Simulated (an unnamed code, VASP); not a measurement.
Two plane-wave programs on YHSe

Contents of INCAR:

```
SYSTEM = YHSe
PREC = Accurate
ENCUT = 500
EDIFF = 1E-6
ISMEAR = 0
SIGMA = 0.01
LREAL = .FALSE.
LASPH = .TRUE.
NELM = 120
ALGO = Normal
ISIF = 2
LWAVE = .FALSE.
LCHARG = .FALSE.
NBANDS = 16
GGA_COMPAT = .FALSE.
```

File KPOINTS:

```
regular mesh
0
G
  4 4 3
  0 0 0
```

Contents of POSCAR:

```
YHSe
1.0
    3.8409310000      0.0000000000      0.0000000000
   -1.9204660000      3.3263440000      0.0000000000
    0.0000000000      0.0000000000      3.9155500000
Y H Se
1 1 1
Direct
    0.0000000000      0.0000000000      0.0000000000
    0.3483333333      0.6666666667      0.0000000000
    0.6666666667      0.3333333333      0.5000000000
```

Input for the unnamed code:

```yaml
crystal:
  lattice:
    - [3.840931, 0.0, 0.0]
    - [-1.920466, 3.326344, 0.0]
    - [0.0, 0.0, 3.91555]
  atoms:
    - { symbol: "Y", position: [0.0, 0.0, 0.0] }
    - { symbol: H, position: [0.34833333333333333, 0.6666666666666666, 0.0] }
    - { symbol: Se, position: [0.6666666666666666, 0.3333333333333333, 0.5] }
basis:
  ecutwfc: 470.0
kpoints:
  mp_grid:
    grid: [4, 4, 3]
hamiltonian:
  xc: lda
scf:
  occupations:
    method: fixed
output:
  forces: true
```

Alike in both runs: task single point; functional LDA; k mesh 4 × 4 × 3; no spin polarisation.

```csv
,VASP,unnamed code
version,VASP 6.6.1,unnamed code
potentials or method,"VASP PAW LDA potentials, release 64 (Y_sv, H, Se), cutoff 500 eV","plane waves, PAW"
occupations,"gaussian, width 0.01 eV",fixed
valence electrons in the cell,18,28
```

```csv
,VASP,unnamed code,unnamed code less VASP
rms of the force components (eV/Å),0.098,0.097,-0.0005
```

LDA's correlation is that of Perdew and Zunger in VASP and of Perdew and Wang (1992) in the unnamed code. Atom by atom the forces differ by 0.001 eV/Å (rms over components). VASP's potentials hold 18 valence electrons a cell and the unnamed code's 28, so a difference there can come from the potentials and not from the codes.

The k mesh is coarse, so the values compare programs but aren't converged.

Time and hardware:

- unnamed code: 1.3 s of wall time on 1 thread of an Arm Neoverse V2.

Each time is that of a single run on a host shared with other jobs, which can slow it. A time includes anything else that the run computed. The unnamed code was a development build. These times show the scale of the cost.
